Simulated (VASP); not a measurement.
## Si2Ni: single point with PBE

The system is Si2Ni.

```
CELL_PARAMETERS angstrom
0.00000 2.69500 2.69500
2.69500 0.00000 2.69500
2.69500 2.69500 0.00000
ATOMIC_POSITIONS crystal
Ni 0.00000 0.00000 0.00000
Si 0.25000 0.25000 0.25000
Si 0.75000 0.75000 0.75000
```

```
Program             : VASP 6.6.1
Task                : single point
Functional          : PBE
Potentials or basis : VASP PAW PBE potentials, release 64 (Ni, Si)
Cutoff              : 600 eV
k mesh              : 14 × 14 × 14
Occupations         : gaussian, width 0.1 eV
Spin                : no spin polarisation
```

```json
{
 "Pressure": "4.7 GPa",
 "Band gap on the k mesh": "zero (bands 9 and 10 overlap by 2.12 eV)"
}
```

Levels at points of the mesh, in eV from the Fermi level:
```
           k point  band 5  band 6  band 7  band 8  band 9  band 10  band 11  band 12  band 13  band 14
(0.00, 0.00, 0.00)   -3.60   -3.60   -0.28    1.67    1.67     1.67     2.22     2.22     2.22     4.70
(0.50, 0.00, 0.00)   -3.80   -3.41   -3.41   -1.51   -1.51     1.76     1.76     1.76     2.62     9.18
(0.50, 0.50, 0.00)   -4.62   -3.69   -3.69   -3.52   -3.19    -0.45     1.35     7.68     8.33     8.33
```

Wall time 2.1 min on 1 thread of Intel(R) Xeon(R) Processor (Emerald Rapids), with other jobs on the host, peak memory 0.22 GiB.

Caveat: the cell stands under pressure. Spin polarisation is off, so any magnetic state and its effect on volume and gap are missing.
